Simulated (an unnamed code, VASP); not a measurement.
**RbCd in VASP and in the unnamed code**

```
CELL_PARAMETERS angstrom
4.45161 0.00000 0.00000
0.00000 4.45161 0.00000
0.00000 0.00000 4.45161
ATOMIC_POSITIONS crystal
Rb 0.50000 0.50000 0.50000
Cd 0.00000 0.00000 0.00000
```

Change from the starting cell: species swapped into the TmRh type (Pm-3m, No. 221).

Alike in both runs: functional PBE; k mesh 4 × 4 × 4; occupations gaussian, width 0.1 eV; no spin polarisation.

The unnamed code relaxed the structure, and its values are those at the end. VASP's run is a single point on that final structure, the one shown.

```csv
,VASP,unnamed code
version,VASP 6.6.1,unnamed code
potentials or method,"VASP PAW PBE potentials, release 64 (Rb_sv, Cd)","scalar-relativistic, plane waves, PAW"
plane-wave cutoff (eV),520,420
valence electrons in the cell,21,29
```

|  | VASP | unnamed code | unnamed code less VASP |
| --- | --- | --- | --- |
| gap on the k mesh at the Fermi level (eV) | none | none | - |
| pressure (GPa) | 0.2 | 0.2 | -0.01 |

A gap of «none» marks a metal or a gap that the smearing closes. The functional is the same, so the differences come from potentials, cutoffs and numerics. VASP's potentials hold 21 valence electrons a cell and the unnamed code's 29, so a difference there can come from the potentials and not from the codes.

Cost of the runs:

- unnamed code: 4.2 s of wall time on 1 thread of an Arm Neoverse V2, started by `dft run input.yaml --threads 1 --pin off --max-ram 2048MiB --backend cpu --events-out ev --progress --plain --runs-dir out`.

Each time is that of a single run on a host shared with other jobs, which can slow it. The unnamed code's time covers its whole relaxation, of 5 steps. The unnamed code was a development build.
